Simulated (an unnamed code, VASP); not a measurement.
## Ca2F in VASP and in the unnamed code

```
F Ca
1.0
     1.87359   -1.08172    6.40095
     0.00000    2.16344    6.40095
    -1.87359   -1.08172    6.40095
F Ca
1 2
Cartesian
  0.0000 0.0000 0.0000
  0.0000 0.0000 4.7542
  0.0000 0.0000 14.4487
```

Alike in both runs: functional PBE; k mesh 11 × 11 × 11; occupations fermi-dirac, width 0.05 eV; no spin polarisation.

The unnamed code relaxed the structure, and its values are those at the end. VASP's run is a single point on that final structure, the one shown.

|  | VASP | unnamed code |
| --- | --- | --- |
| version | VASP 6.6.1 | unnamed code |
| potentials or method | VASP PAW PBE potentials, release 64 (F, Ca_sv) | PAW with the unnamed code's default frozen-core files, scalar-relativistic |
| plane-wave cutoff (eV) | 600 | 420 |
| valence electrons in the cell | 27 | 27 |

|  | VASP | unnamed code | unnamed code less VASP |
| --- | --- | --- | --- |
| pressure (GPa) | 0.0 | 0.0 | +0.02 |

Cost of the runs:

|  | VASP | unnamed code |
| --- | --- | --- |
| wall time | not given | 118 s |
| run on | 1 core | 1 thread |
| processor | virtual AMD Turin | Arm Neoverse V1 |
| launch command | `mpirun -np 1 vasp_std > vasp.out` | `dft run input.yaml --threads 1 --pin off --max-ram 3072MiB --backend cpu --events-out ev --progress --plain --runs-dir out` |

Each time is that of a single run on a host shared with other jobs, which can slow it. The unnamed code's time covers its whole relaxation, of 9 steps. The unnamed code was a development build. These times show the scale of the cost.
